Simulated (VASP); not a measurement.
LuScAs2:

```
CELL_PARAMETERS angstrom
1.97265 1.13891 6.43351
-1.97265 1.13891 6.43351
0.00000 -2.27782 6.43351
ATOMIC_POSITIONS crystal
Sc 0.00000 0.00000 0.00000
Lu 0.50000 0.50000 0.50000
As 0.25287 0.25287 0.25287
As 0.74713 0.74713 0.74713
```

Base run:

| Property | Result |
| --- | --- |
| Program | VASP 6.6.1 |
| Functional | r2SCAN |
| Potentials or basis | VASP PAW PBE potentials, release 64 (Sc_sv, Lu, As) |
| Cutoff | 660 eV |
| k mesh | 8 × 8 × 8 |
| Occupations | fermi-dirac, width 0.02 eV |
| Spin | no spin polarisation |

Its results: band gap on the k mesh zero (bands 23 and 24 overlap by 1.02 eV); pressure 0.4 GPa; largest force 0.011 eV/Å.

Q: The run is repeated on the same cell with these changes: functional from r2SCAN to PBE; cutoff from 660 eV to 600 eV. What comes out?

A: Band gap on the k mesh zero (bands 23 and 24 overlap by 1.32 eV); pressure 1.1 GPa; largest force 0.076 eV/Å.

Caveats: spin-orbit coupling is left out, which moves the levels of the heavy elements; the PAW data sets were made with another functional, which shifts forces and pressure a little (at least some runs).

Wall time of the runs with 4 atoms in the input: PBE single point, 6.4 min; r2SCAN single point, 35 min. They ran on one MPI rank of Intel Xeon Platinum 8488C (Sapphire Rapids). Launch command: `mpirun -np 1 vasp_std > vasp.out`. This isn't a like-for-like benchmark. The hosts were shared with other jobs, which can slow a run.
